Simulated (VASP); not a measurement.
Wanted: the native input for a VASP 6.6.1 run.

- Task: single point
- Functional: PBE0
- Potentials or basis: VASP PAW PBE potentials, release 64 (Si, Ge_d, N)
- Cutoff: 520 eV
- k mesh: 2 × 6 × 2
- Occupations: gaussian, width 0.01 eV
- Spin: no spin polarisation
- Dipole correction: no
- Grid for exact exchange (PRECFOCK): Fast
- Further INCAR settings: ALGO = Normal; EDIFF = 1e-06; NBANDS = 65
- Share of exact exchange: 0.25

SiGe2N4:

```
Si Ge N
1.0
     7.90012    0.00000    0.00268
     0.00000    3.01974    0.00000
    -3.94774    0.00000    6.83521
Si Ge N
2 4 8
Direct
  0.59033 0.50000 0.82476
  0.23671 0.50000 0.41077
  0.82983 0.00000 0.22977
  0.76493 0.00000 0.59741
  0.17461 0.50000 0.76208
  0.40185 0.00000 0.17530
  0.34045 0.50000 0.66325
  0.66689 0.00000 0.33339
  0.70012 0.50000 0.68209
  0.65839 0.00000 0.95982
  0.02804 0.00000 0.68977
  0.98257 0.50000 0.30021
  0.30158 0.00000 0.34292
  0.32370 0.50000 0.02844
```

These files were run (other wordings do the same):

POSCAR

```
SiGe2N4
1.0
    7.9001197767      0.0000000000      0.0026760036
    0.0000000000      3.0197448144      0.0000000000
   -3.9477418933      0.0000000000      6.8352127109
Si Ge N
2 4 8
Direct
    0.5903260933      0.5000000000      0.8247627024
    0.2367122075      0.5000000000      0.4107713785
    0.8298295611      0.0000000000      0.2297691803
    0.7649328586      0.0000000000      0.5974146919
    0.1746149608      0.5000000000      0.7620825931
    0.4018468697      0.0000000000      0.1753042947
    0.3404500118      0.5000000000      0.6632482054
    0.6668903878      0.0000000000      0.3333943737
    0.7001233186      0.5000000000      0.6820867315
    0.6583876379      0.0000000000      0.9598204553
    0.0280389318      0.0000000000      0.6897717268
    0.9825698986      0.5000000000      0.3002141979
    0.3015815362      0.0000000000      0.3429209852
    0.3236957263      0.5000000000      0.0284384835
```

INCAR.step1

```
PREC = Accurate
ENCUT = 520
EDIFF = 1E-5
ISMEAR = 0
SIGMA = 0.01
LREAL = False
LASPH = True
NELM = 60
ALGO = Normal
ISIF = 2
LWAVE = True
LCHARG = False
GGA = PE
NBANDS = 65
KPAR = 8
```

INCAR.step2

```
PREC = Accurate
ENCUT = 520
EDIFF = 1E-6
ISMEAR = 0
SIGMA = 0.01
LREAL = False
LASPH = True
NELM = 60
ALGO = Normal
ISIF = 2
LWAVE = False
LCHARG = False
GGA = PE
LHFCALC = True
AEXX = 0.25
PRECFOCK = Fast
ISTART = 1
NBANDS = 65
KPAR = 8
```

KPOINTS

```
regular mesh
0
Gamma
  2 6 2
```

Potentials or basis: VASP PAW PBE potentials, release 64 (Si, Ge_d, N).

Command:

```bash
$ cat potpaw_PBE.64/Si/POTCAR potpaw_PBE.64/Ge_d/POTCAR potpaw_PBE.64/N/POTCAR > POTCAR
$ cp INCAR.step1 INCAR
$ mpirun -np 8 vasp_std > vasp.out
$ cp INCAR.step2 INCAR
$ mpirun -np 8 vasp_std > vasp.out
```

It gave:

```yaml
Pressure: -1.5 GPa
Largest_force: 0.089 eV/Å
Band_gap_on_the_k_mesh: 5.25 eV
```

Caveat: the k points lie up to 0.46 Å⁻¹ apart; the PAW data sets were made with another functional, which shifts forces and pressure a little.

Wall time 28 min on 8 MPI ranks on Intel(R) Xeon(R) 6975P-C (Granite Rapids), on a shared host, peak memory 0.48 GiB a rank.
